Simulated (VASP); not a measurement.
Input of a VASP 6.6.1 run:

File INCAR:

```
  PREC = Accurate
  ENCUT = 400
  EDIFF = 1E-6
  ISMEAR = 0
  SIGMA = 0.03
  LREAL = False
  LASPH = True
  NELM = 120
  ALGO = Normal
  ISIF = 2
  LWAVE = False
  LCHARG = False
  LDIPOL = True
  IDIPOL = 3
  DIPOL = 0.5 0.5 0.289
  NBANDS = 12
  GGA_COMPAT = False
  NELMDL = -8
```

KPOINTS

```
regular mesh
0
Gamma
  12 12 1
```

Contents of POSCAR:

```
As
1.0
    3.5128968842      0.0000000000      0.0000000000
   -1.7564484421      3.0422579426      0.0000000000
    0.0000000000      0.0000000000     26.6000000028
As
2
Direct
    0.3333333333      0.6666666667      0.2634995704
    0.6666666667      0.3333333333      0.3154477979
```

Potentials or basis: VASP PAW LDA potentials, release 64 (As).

Run with:

```bash
$ cat potpaw_LDA.64/As/POTCAR > POTCAR
$ mpirun -np 1 vasp_std > vasp.out
```

Question: What does it give for the largest force?

Answer: 0.131 eV/Å.

Question: What does it give for the band gap on the k mesh?

Answer: 1.43 eV (least direct gap 2.11 eV).

Forces in eV/Å, atoms in the order of the input:
```
As   0.000  0.000 -0.131
As   0.000  0.000  0.131
```

Run time: the LDA single point behind this (2 atoms in its input) took 73 s of wall time on one MPI rank of AMD EPYC (Zen 3). The host was shared, so the time is rough.
